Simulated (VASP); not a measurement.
# Sn3Pt (Pm-3m) in VASP: relaxation of cell and atoms with PBE

Aim: the relaxation of cell and atoms of Sn3Pt with PBE.

All numbers are computed with VASP 6.6.1; they aren't measurements. Logs are shortened: lines on timing, memory, paths and dates and some standing lists are left out, and cuts for length are marked.

### Step 1. The cell of the first run

Symmetry: Pm-3m, No. 221, cubic system. The conventional cell has a = 4.486 Å, b = 4.486 Å, c = 4.486 Å, α = 90.00°, β = 90.00°, γ = 90.00°. Within 4.2 Å of Sn (site symmetry 4/mmm) lie 8 Sn at 3.17 Å and 4 Pt at 3.17 Å. Pt (site symmetry m-3m) has 12 Sn at 3.17 Å within 4.2 Å.

### Step 2. Relaxation of cell and atoms, PBE

INCAR reads:

```
ALGO     = Fast           # electronic algorithm
EDIFF    = 1E-6           # SCF threshold, eV
EDIFFG   = -0.01          # ionic threshold
ENCUT    = 600            # plane-wave cutoff, eV
GGA      = PE             # functional
IBRION   = 2              # ionic algorithm
ISIF     = 3              # what is computed and relaxed
ISMEAR   = 0              # smearing method
LASPH    = T              # aspherical terms in the spheres
LCHARG   = F              # write CHGCAR
LREAL    = F              # projectors in reciprocal space
LWAVE    = F              # write WAVECAR
NELM     = 100            # most SCF steps
NSW      = 100            # ionic steps
PREC     = Accurate       # precision mode
SIGMA    = 0.1            # smearing width, eV
```

KPOINTS reads:

```
k-points
0
Gamma
  10 10 10
```

POSCAR reads:

```
Sn3Pt
1.0
    4.4859867342      0.0000000000      0.0000000000
    0.0000000000      4.4859867342      0.0000000000
    0.0000000000      0.0000000000      4.4859867342
Sn Pt
3 1
Direct
    0.0000000000      0.5000000000      0.5000000000
    0.5000000000      0.0000000000      0.5000000000
    0.5000000000      0.5000000000      0.0000000000
    0.0000000000      0.0000000000      0.0000000000
```

Potentials or basis: VASP PAW PBE potentials, release 64 (Sn_d, Pt).

Started as:

```sh
$ cat potpaw_PBE.64/Sn_d/POTCAR potpaw_PBE.64/Pt/POTCAR > POTCAR
$ mpirun -np 1 vasp_std > vasp.out
```

OUTCAR:

```text
EDIFF = 1E-6
   EDIFFG = -0.01
   ENCUT = 600
   GGA = PE
   IBRION = 2
   ISIF = 3
   ISMEAR = 0
   LASPH = T
   LREAL = F
   NELM = 100
   NSW = 100
   PREC = Accurate

 ion  position               nearest neighbor table
   1  0.000  0.500  0.500-   2 3.17   3 3.17   4 3.17   3 3.17   4 3.17   2 3.17   4 3.17   4 3.17
                             2 3.17   3 3.17   3 3.17   2 3.17
   2  0.500  0.000  0.500-   1 3.17   3 3.17   4 3.17   3 3.17   4 3.17   1 3.17   3 3.17   3 3.17
                             1 3.17   4 3.17   4 3.17   1 3.17
   3  0.500  0.500  0.000-   1 3.17   2 3.17   4 3.17   1 3.17   2 3.17   2 3.17   4 3.17   2 3.17
                             1 3.17   4 3.17   1 3.17   4 3.17
   4  0.000  0.000  0.000-   1 3.17   2 3.17   3 3.17   1 3.17   2 3.17   1 3.17   3 3.17   1 3.17
                             2 3.17   3 3.17   2 3.17   3 3.17

  LATTYP: Found a simple cubic cell.
 ALAT       =     4.4859867342

  Lattice vectors:

 A1 = (   4.4859867342,   0.0000000000,   0.0000000000)
 A2 = (   0.0000000000,   4.4859867342,   0.0000000000)
 A3 = (   0.0000000000,   0.0000000000,   4.4859867342)

Analysis of symmetry for initial positions (statically):
=====================================================================
 Subroutine PRICEL returns:
 Original cell was already a primitive cell.

 Routine SETGRP: Setting up the symmetry group for a
 simple cubic supercell.

 Subroutine GETGRP returns: Found 48 space group operations
 (whereof 48 operations were pure point group operations)
 out of a pool of 48 trial point group operations.

The static configuration has the point symmetry O_h .

Analysis of symmetry for dynamics (positions and initial velocities):
=====================================================================
 Subroutine PRICEL returns:
 Original cell was already a primitive cell.

 Routine SETGRP: Setting up the symmetry group for a
 simple cubic supercell.

 Subroutine GETGRP returns: Found 48 space group operations
 (whereof 48 operations were pure point group operations)
 out of a pool of 48 trial point group operations.

The dynamic configuration has the point symmetry O_h .

 Subroutine INISYM returns: Found 48 space group operations
 (whereof 48 operations are pure point group operations),
 and found     1 'primitive' translations

----------------------------------------------------------------------------------------

                                     Primitive cell
[... 105 lines left out ...]
   PSTRESS=    0.0 pullay stress
   NELECT =      52.0000    total number of electrons
   NUPDOWN=      -1.0000    fix difference up-down
   EMIN   =  10.00;   EMAX   =-10.00  energy-range for DOS
   EFERMI =   0.00;   METHOD = LEGACY
   ISMEAR =     0;   SIGMA  =   0.10  broadening in eV -4-tet -1-fermi 0-gaus
   EFERMI_NEDOS =   21; number of points for ismear=-14 and -15
   IALGO  =     68    algorithm
   IMIX   =      4    mixing-type and parameters
     AMIX     =   0.40;   BMIX     =  1.00
     AMIX_MAG =   1.60;   BMIX_MAG =  1.00
  volume/ion in A,a.u.               =      22.57       152.30
  Fermi-wavevector in a.u.,A,eV,Ry     =   1.362128  2.574049 25.244155  1.855393
  Thomas-Fermi vector in A             =   2.488645
   LORBIT       =      0    0 simple, 1 ext, 2 COOP (PROOUT), +10 PAW based schemes
   GGA     = PE    functional components
   LHFCALC =     F    Hartree Fock is set to
   AEXX    =    0.0000 exact exchange contribution
   IVDW    =     0    specifies the selected vdW correction
   LEPSILON=     F    determine dielectric tensor
   LRPA    =     F    only Hartree local field effects (RPA)
 conjugate gradient relaxation of ions
 non-spin polarized calculation
 RMM-DIIS sequential band-by-band and
 Gauss-broadening in eV      SIGMA  =   0.10
  energy-cutoff  :      600.00
  volume of cell :       90.28
 maximum number of plane-waves:      3048
 NGX is ok and might be reduce to    36

--------------------------------------- Ionic step        1  -------------------------------------------

 number of electron      52.0000000 magnetization

 Free energy of the ion-electron system (eV)
  ---------------------------------------------------
  ext. energy  EPLUGINS =         0.00000000
  ---------------------------------------------------
  free energy    TOTEN  =       -17.48334272 eV

  energy without entropy =      -17.47237387  energy(sigma->0) =      -17.47785829

------------------------ aborting loop because EDIFF is reached ----------------------------------------

  FORCE on cell =-STRESS in cart. coord.  units (eV):
  Direction    XX          YY          ZZ          XY          YZ          ZX
  --------------------------------------------------------------------------------------
  -------------------------------------------------------------------------------------
  Total        1.4659819      1.4659819      1.4659819     -0.0000000     -0.0000000     -0.0000000
  in kB       26.0174812     26.0174812     26.0174812     -0.0000000     -0.0000000     -0.0000000
  external PRESSURE =      26.0174812 kB  Pullay stress =       0.0000000 kB
[... 63 lines left out ...]
--------------------------------------- Ionic step        3  -------------------------------------------

 number of electron      52.0000037 magnetization

 Free energy of the ion-electron system (eV)
  ---------------------------------------------------
  ext. energy  EPLUGINS =         0.00000000
  ---------------------------------------------------
  free energy    TOTEN  =       -17.50696622 eV

  energy without entropy =      -17.49641365  energy(sigma->0) =      -17.50168994

 E-fermi :   8.8728     XC(G=0): -11.0639

 val. band max:        8.8337591395   @ k =   0.5000   0.4000   0.2000
 cond. band min:       8.8910092916   @ k =   0.5000   0.1000   0.0000
 fundamental gap:      0.0572501521
 Fermi energy:         8.8728044726

 k-point     1 :       0.0000    0.0000    0.0000
  band No.  band energies     occupation
      1     -12.8149      2.00000
      2     -12.8149      2.00000
      3     -12.8149      2.00000
      4     -12.7880      2.00000
      5     -12.6801      2.00000
      6     -12.6801      2.00000
[... 805 lines left out ...]
     30      12.1416      0.00000
     31      12.3762      0.00000

 [... further k-points ...]

------------------------ aborting loop because EDIFF is reached ----------------------------------------

  FORCE on cell =-STRESS in cart. coord.  units (eV):
  Direction    XX          YY          ZZ          XY          YZ          ZX
  --------------------------------------------------------------------------------------
  -------------------------------------------------------------------------------------
  Total        0.0078980      0.0078980      0.0078980      0.0000000      0.0000000     -0.0000000
  in kB        0.1356612      0.1356612      0.1356612      0.0000000      0.0000000     -0.0000000
  external PRESSURE =       0.1356612 kB  Pullay stress =       0.0000000 kB
[... 19 lines left out ...]
  FREE ENERGIE OF THE ION-ELECTRON SYSTEM (eV)
  ---------------------------------------------------
  free  energy   TOTEN  =       -17.5069662223 eV

  energy  without entropy=      -17.4964136491  energy(sigma->0) =      -17.50168994

 reached required accuracy - stopping structural energy minimisation
```

CONTCAR:

```text
Sn3Pt
   1.00000000000000
     4.5351365016082514   -0.0000000000000000   -0.0000000000000000
    -0.0000000000000000    4.5351365016082514   -0.0000000000000000
    -0.0000000000000000   -0.0000000000000000    4.5351365016082514
  Sn              Pt
     3     1
Direct
     0.0000000000000000    0.5000000000000000    0.5000000000000000
     0.5000000000000000    0.0000000000000000    0.5000000000000000
     0.5000000000000000    0.5000000000000000    0.0000000000000000
     0.0000000000000000    0.0000000000000000    0.0000000000000000

  0.00000000E+00  0.00000000E+00  0.00000000E+00
  0.00000000E+00  0.00000000E+00  0.00000000E+00
  0.00000000E+00  0.00000000E+00  0.00000000E+00
  0.00000000E+00  0.00000000E+00  0.00000000E+00
```

It took 2.8 min on 1 thread of Intel Xeon 6975P-C (Granite Rapids), shared host; peak memory 0.33 GiB.

What came out:

```
Free energy                           : -17.5070 eV
Relaxed volume                        : 23.32 Å³/atom
Relaxed cell                          : a = 4.535 Å, b = 4.535 Å, c = 4.535 Å, α = 90.00°, β = 90.00°, γ = 90.00°
Space group after relaxing (to 0.1 Å) : Pm-3m (No. 221)
Energy gained by relaxing             : 5.9 meV/atom
Ionic steps                           : 3
Pressure after relaxing               : 0.0 GPa
Band gap on the k mesh                : zero (bands 26 and 27 overlap by 1.83 eV)
```

Step by step:
```
step  energy change (eV)  largest force (eV/Å)  pressure (GPa)  volume (Å³)
   1              0.0000                0.0000            2.60        90.28
   2             -0.0153                0.0000           -1.35        95.15
   3             -0.0236                0.0000            0.01        93.28
```

Final structure:
```
Sn Pt
1.0
     4.53514    0.00000    0.00000
     0.00000    4.53514    0.00000
     0.00000    0.00000    4.53514
Sn Pt
3 1
Cartesian
  0.0000 2.2676 2.2676
  2.2676 0.0000 2.2676
  2.2676 2.2676 0.0000
  0.0000 0.0000 0.0000
```

Caveat: spin-orbit coupling is left out, which moves the levels of the heavy elements.

The gap in the log of VASP goes by the Fermi energy; the results here count the filled bands.